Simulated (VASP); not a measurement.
Set up this calculation in VASP 6.6.1, as the native input.

```
Task                   : single point
Functional             : PBE
Potentials or basis    : VASP PAW PBE potentials, release 64 (Sn_d, O)
Cutoff                 : 600 eV
k mesh                 : 6 × 6 × 6
Occupations            : gaussian, width 0.02 eV
Spin                   : no spin polarisation
Dipole correction      : no
Further INCAR settings : ALGO = Normal; EDIFF = 1e-06; NBANDS = 64
```

The structure of SnO2 lies in POSCAR:

```
SnO2
1.0
    4.6657539658      0.0000000000      0.0000000000
    0.0000000000      5.5976943907      0.0000000000
    0.0000000000      0.0000000000      5.1404253430
Sn O
4 8
Direct
    0.5000000000      0.6732644759      0.7500000000
    0.0000000000      0.8267355241      0.2500000000
    0.5000000000      0.3267355241      0.2500000000
    0.0000000000      0.1732644759      0.7500000000
    0.7369029523      0.5968898163      0.0730899514
    0.2369029523      0.9031101837      0.9269100486
    0.7630970477      0.9031101837      0.5730899514
    0.2630970477      0.5968898163      0.4269100486
    0.7369029523      0.4031101837      0.5730899514
    0.2369029523      0.0968898163      0.4269100486
    0.7630970477      0.0968898163      0.0730899514
    0.2630970477      0.4031101837      0.9269100486
```

The input as run:

INCAR

```
SYSTEM = SnO2
PREC = Accurate
ENCUT = 600
EDIFF = 1E-6
ISMEAR = 0
SIGMA = 0.02
LREAL = .False.
LASPH = .True.
NELM = 120
ALGO = Normal
ISIF = 2
LWAVE = .False.
LCHARG = .False.
GGA = PE
NBANDS = 64
GGA_COMPAT = .False.
```

KPOINTS

```
Automatic mesh
0
Gamma
  6 6 6
  0 0 0
```

Potentials or basis: VASP PAW PBE potentials, release 64 (Sn_d, O).

Launch:

```bash
$ cat potpaw_PBE.64/Sn_d/POTCAR potpaw_PBE.64/O/POTCAR > POTCAR
$ mpirun -np 1 vasp_std > vasp.out
```

It gave:

```yaml
Pressure: 20.6 GPa
Largest_force: 0.026 eV/Å
Band_gap_on_the_k_mesh: 1.96 eV
```

Caveat: the cell stands under pressure; spin-orbit coupling is left out, which moves the levels of the heavy elements.

It took 9 min on 1 thread of Oxide Virtual Turin-like Processor, with other jobs on the host, peak memory 0.55 GiB.
